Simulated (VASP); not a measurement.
# Ti3Al (P-6m2) in VASP: further runs, part 2 of 2

VASP 6.6.1.

## (3) Single point, PBEsol (16.15 Å³/atom)

This run uses another cell than the first one, of 16.15 Å³/atom.

Input file INCAR:

```
ALGO = All ; EDIFF = 1E-6
ENCUT = 550 ; GGA = PS
GGA_COMPAT = F ; ISEARCH = 1
ISIF = 2 ; ISMEAR = 0
KPAR = 4 ; LASPH = T
LCHARG = F ; LREAL = F
LWAVE = F ; NBANDS = 28
NELM = 300 ; PREC = Accurate
SIGMA = 0.15
```

Input file KPOINTS:

```
k-points
0
Gamma
  18 18 6
```

Input file POSCAR:

```
Ti3Al
1.0
    2.9879223312      0.0000000000      0.0000000000
   -1.4939611656      2.5876166434      0.0000000000
    0.0000000000      0.0000000000      8.3527368769
Ti Al
3 1
Direct
    0.6666666667      0.3333333333      0.0000000000
    0.3333333333      0.6666666667      0.7511732072
    0.3333333333      0.6666666667      0.2488267928
    0.6666666667      0.3333333333      0.5000000000
```

Potentials or basis: VASP PAW PBE potentials, release 64 (Ti_sv, Al).

Command:

```bash
> cat potpaw_PBE.64/Ti_sv/POTCAR potpaw_PBE.64/Al/POTCAR > POTCAR
> mpirun -np 4 vasp_std > vasp.out
```

OUTCAR:

```text
EDIFF = 1E-6
   ENCUT = 550
   GGA = PS
   ISIF = 2
   ISMEAR = 0
   LASPH = T
   LREAL = F
   NELM = 300
   PREC = Accurate

 ion  position               nearest neighbor table
   1  0.667  0.333  0.000-   2 2.70   3 2.70   2 2.70   3 2.70   2 2.70   3 2.70
   2  0.333  0.667  0.751-   1 2.70   1 2.70   1 2.70   4 2.72   4 2.72   4 2.72
   3  0.333  0.667  0.249-   1 2.70   1 2.70   1 2.70   4 2.72   4 2.72   4 2.72
   4  0.667  0.333  0.500-   2 2.72   3 2.72   2 2.72   3 2.72   2 2.72   3 2.72

  LATTYP: Found a hexagonal cell.
 ALAT       =     2.9879223312
 C/A-ratio  =     2.7955000000

  Lattice vectors:

 A1 = (   2.9879223312,   0.0000000000,   0.0000000000)
 A2 = (  -1.4939611656,   2.5876166434,   0.0000000000)
 A3 = (   0.0000000000,   0.0000000000,   8.3527368769)

Analysis of symmetry for initial positions (statically):
=====================================================================
 Subroutine PRICEL returns:
 Original cell was already a primitive cell.

 Routine SETGRP: Setting up the symmetry group for a
 hexagonal supercell.

 Subroutine GETGRP returns: Found 12 space group operations
 (whereof 12 operations were pure point group operations)
 out of a pool of 24 trial point group operations.

The static configuration has the point symmetry D_3h.

Analysis of symmetry for dynamics (positions and initial velocities):
=====================================================================
 Subroutine PRICEL returns:
 Original cell was already a primitive cell.

 Routine SETGRP: Setting up the symmetry group for a
 hexagonal supercell.

 Subroutine GETGRP returns: Found 12 space group operations
 (whereof 12 operations were pure point group operations)
 out of a pool of 24 trial point group operations.
[... 120 lines left out ...]
   ISMEAR =     0;   SIGMA  =   0.15  broadening in eV -4-tet -1-fermi 0-gaus
   EFERMI_NEDOS =   21; number of points for ismear=-14 and -15
   IALGO  =     58    algorithm
   IMIX   =      4    mixing-type and parameters
     AMIX     =   0.40;   BMIX     =  1.00
     AMIX_MAG =   1.60;   BMIX_MAG =  1.00
  volume/ion in A,a.u.               =      16.15       108.95
  Fermi-wavevector in a.u.,A,eV,Ry     =   1.383769  2.614945 26.052673  1.914817
  Thomas-Fermi vector in A             =   2.508336
   LORBIT       =      0    0 simple, 1 ext, 2 COOP (PROOUT), +10 PAW based schemes
   GGA     = PS    functional components
   LHFCALC =     F    Hartree Fock is set to
   AEXX    =    0.0000 exact exchange contribution
   IVDW    =     0    specifies the selected vdW correction
   LEPSILON=     F    determine dielectric tensor
   LRPA    =     F    only Hartree local field effects (RPA)
 non-spin polarized calculation
 Gauss-broadening in eV      SIGMA  =   0.15
  energy-cutoff  :      550.00
  volume of cell :       64.58
 maximum number of plane-waves:      1908
 NGX is ok and might be reduce to    24

 number of electron      39.0000008 magnetization

 Free energy of the ion-electron system (eV)
  ---------------------------------------------------
  ext. energy  EPLUGINS =         0.00000000
  ---------------------------------------------------
  free energy    TOTEN  =       -29.28051278 eV

  energy without entropy =      -29.24014727  energy(sigma->0) =      -29.26033003

 E-fermi :   8.4324     XC(G=0): -11.5728

 val. band max:        8.4292058646   @ k =   0.1111   0.0556   0.3333
 cond. band min:       8.4340330140   @ k =   0.3889   0.2222   0.3333
 fundamental gap:      0.0048271494
 Fermi energy:         8.4324258112

 k-point     1 :       0.0000    0.0000    0.0000
  band No.  band energies     occupation
      1     -47.9652      2.00000
      2     -47.8503      2.00000
      3     -47.7609      2.00000
      4     -24.7018      2.00000
      5     -24.3139      2.00000
      6     -24.0558      2.00000
[... 733 lines left out ...]
     27      11.7142      0.00000
     28      12.0799      0.00000

 [... further k-points ...]

------------------------ aborting loop because EDIFF is reached ----------------------------------------

  FORCE on cell =-STRESS in cart. coord.  units (eV):
  Direction    XX          YY          ZZ          XY          YZ          ZX
  --------------------------------------------------------------------------------------
  -------------------------------------------------------------------------------------
  Total       -0.6053420     -0.6053420      7.0192255      0.0000000      0.0000000      0.0000000
  in kB      -15.0180435    -15.0180435    174.1412820      0.0000000      0.0000000      0.0000000
  external PRESSURE =      48.0350650 kB  Pullay stress =       0.0000000 kB

 VOLUME and BASIS-vectors are now :
 -----------------------------------------------------------------------------
  energy-cutoff  :      550.00
  volume of cell :       64.58
      direct lattice vectors                 reciprocal lattice vectors
     2.987922331  0.000000000  0.000000000     0.334680721  0.193228004  0.000000000
    -1.493961166  2.587616643  0.000000000     0.000000000  0.386456009  0.000000000
     0.000000000  0.000000000  8.352736877     0.000000000  0.000000000  0.119721238

 POSITION                                       TOTAL-FORCE (eV/Angst)
 -----------------------------------------------------------------------------------
      1.49396      0.86254      0.00000         0.000000     -0.000000      0.000000
     -0.00000      1.72508      6.27435        -0.000000      0.000000      0.079349
     -0.00000      1.72508      2.07838        -0.000000     -0.000000     -0.079349
      1.49396      0.86254      4.17637         0.000000     -0.000000      0.000000
 -----------------------------------------------------------------------------------
    total drift:                                0.000000     -0.000000      0.000000

  FREE ENERGIE OF THE ION-ELECTRON SYSTEM (eV)
  ---------------------------------------------------
  free  energy   TOTEN  =       -29.2805127843 eV

  energy  without entropy=      -29.2401495153  energy(sigma->0) =      -29.26033115
```

OSZICAR:

```text
N       E                     dE             d eps       ncg     rms           ort
DAV:   1     0.482242512014E+03    0.48224E+03   -0.21242E+04  4144   0.184E+03
DAV:   2     0.257775702567E+02   -0.45646E+03   -0.44776E+03  4144   0.513E+02
DAV:   3    -0.273105872541E+02   -0.53088E+02   -0.51638E+02  4144   0.147E+02
DAV:   4    -0.328689889160E+02   -0.55584E+01   -0.55221E+01  4144   0.434E+01
DAV:   5    -0.331271407951E+02   -0.25815E+00   -0.25801E+00  4144   0.823E+00
SDA:   6    -0.218767790163E+02    0.11250E+02   -0.25801E+00  4144   0.522E+02   0.000E+00
CGA:   7    -0.275349583223E+02   -0.56582E+01   -0.52662E+01  4144   0.879E+01   0.232E+01
CGA:   8    -0.285333348748E+02   -0.99838E+00   -0.96951E+00  4144   0.285E+01   0.129E+00
CGA:   9    -0.290695795280E+02   -0.53624E+00   -0.53650E+00  4144   0.661E+00  -0.344E-01
CGA:  10    -0.291862912263E+02   -0.11671E+00   -0.11671E+00  4144   0.280E+00  -0.266E-03
CGA:  11    -0.292462505027E+02   -0.59959E-01   -0.60062E-01  4144   0.133E+00  -0.220E-02
CGA:  12    -0.292609252698E+02   -0.14675E-01   -0.14578E-01  4144   0.796E-01   0.424E-04
[... 19 lines left out ...]
CGA:  32    -0.292805120425E+02   -0.10967E-05   -0.11309E-05  4144   0.460E-05  -0.352E-06
CGA:  33    -0.292805127843E+02   -0.74176E-06   -0.73935E-06  4144   0.522E-05  -0.295E-06
   1 F= -.29280513E+02 E0= -.29260331E+02  d E =-.403633E-01
```

stdout:

```text
POSCAR found type information on POSCAR TiAl
 POSCAR found :  2 types and       4 ions
 scaLAPACK will be used
 -----------------------------------------------------------------------------
|                                                                             |
[... 64 lines left out ...]
 gam= 0.609 trial= 0.356  step=  0.5566 mean=  0.3561
 gam= 1.168 g(H,U,f)=  0.299E-05 0.145E-05 0.158E-06 ort(H,U,f) = 0.175E-06-0.453E-06-0.743E-07
 gam= 1.168 trial= 0.376  step=  0.3533 mean=  0.3762
 gam= 1.136 g(H,U,f)=  0.310E-05 0.186E-05 0.263E-06 ort(H,U,f) = 0.653E-06-0.847E-06-0.101E-06
 gam= 1.136 trial= 0.374  step=  0.3051 mean=  0.3739
 final diagonalization occupied
```

Wall time 4.4 min (4 MPI ranks of AMD EPYC 7R43 (Zen 3), shared host); peak memory 0.56 GiB.

Results:

```yaml
Free_energy: -29.2805 eV
Pressure: 4.8 GPa
Largest_force: 0.079 eV/Å
Band_gap_on_the_k_mesh: zero (an odd number of electrons rules out a gap without spin polarisation)
```

Forces in eV/Å, atoms in the order of the input:
```
Ti   0.000  0.000  0.000
Ti   0.000  0.000  0.079
Ti   0.000  0.000 -0.079
Al   0.000  0.000  0.000
```

Levels at points of the mesh, in eV from the Fermi level:
| k point | band 18 | band 19 | band 20 | band 21 | band 22 | band 23 |
| --- | --- | --- | --- | --- | --- | --- |
| (0.00, 0.00, 0.00) | 0.53 | 0.53 | 0.60 | 0.60 | 1.22 | 1.22 |
| (0.50, 0.00, 0.00) | -0.97 | -0.56 | -0.24 | 0.45 | 1.26 | 1.43 |
| (0.00, 0.00, 0.50) | 0.55 | 0.55 | 0.58 | 0.58 | 1.25 | 1.25 |
| (0.50, 0.00, 0.50) | -1.17 | -0.75 | -0.21 | 0.37 | 1.42 | 1.58 |

Caveat: the stress differs along the axes, from -2 to 17 GPa; the PAW data sets were made with another functional, which shifts forces and pressure a little.
